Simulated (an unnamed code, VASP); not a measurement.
**Two plane-wave programs on Fe3Ge**

```xyz
8
Lattice="5.1690 0.0000 0.0000 -2.5845 4.4765 0.0000 0.0000 0.0000 4.2220" Properties=species:S:1:pos:R:3 pbc="T T T"
Fe    2.5845    3.0378    1.0555
Fe   -1.3386    3.7572    3.1665
Fe    1.2459    0.7193    1.0555
Fe    0.0000    1.4387    3.1665
Fe    3.9231    0.7193    1.0555
Fe    1.3386    3.7572    3.1665
Ge    0.0000    2.9843    1.0555
Ge    2.5845    1.4922    3.1665
```

Alike in both runs: functional LDA; k mesh 8 × 8 × 8; occupations gaussian, width 0.05 eV; collinear spin.

The unnamed code relaxed the structure, and its values are those at the end. VASP's run is a single point on that final structure, the one shown.

|  | VASP | unnamed code |
| --- | --- | --- |
| version | VASP 6.6.1 | unnamed code |
| potentials or method | VASP PAW LDA potentials, release 64 (Fe, Ge_d) | scalar-relativistic, plane waves, PAW |
| plane-wave cutoff (eV) | 600 | 420 |
| valence electrons in the cell | 76 | 124 |

The unnamed code gave:

```
gap on the k mesh at the Fermi level (eV)                     : none
pressure (GPa)                                                : -17.4
rms of the force components (eV/Å)                            : 0.000
net moment per atom (μB)                                      : 1.58
size of the moment on the site where the two differ most (μB) : 2.13
```

Question: What did VASP give for the same quantities?

Answer: gap on the k mesh at the Fermi level (eV): none; pressure (GPa): -17.6; rms of the force components (eV/Å): 0.004; net moment per atom (μB): 1.56; size of the moment on the site where the two differ most (μB): 2.08.

LDA's correlation is that of Perdew and Zunger in VASP and of Perdew and Wang (1992) in the unnamed code. Site moments also hang on the region over which each program counts them. A gap of «none» marks a metal or a gap that the smearing closes. VASP's potentials hold 76 valence electrons a cell and the unnamed code's 124, so a difference there can come from the potentials and not from the codes. The unnamed code's warnings: stress scf threshold loose.

How long it took:

- unnamed code: 116 s of wall time on 2 threads of an Intel Xeon Platinum 8259CL (Skylake/Cascade Lake), started by `dft run input.yaml --threads 2 --pin off --max-ram 5120MiB --backend cpu --events-out ev --progress --plain --runs-dir out`.

Each time is that of a single run on a shared host, so it is rough. The unnamed code's time covers its whole relaxation, of 4 steps. The unnamed code was a development build. These times show the scale of the cost.
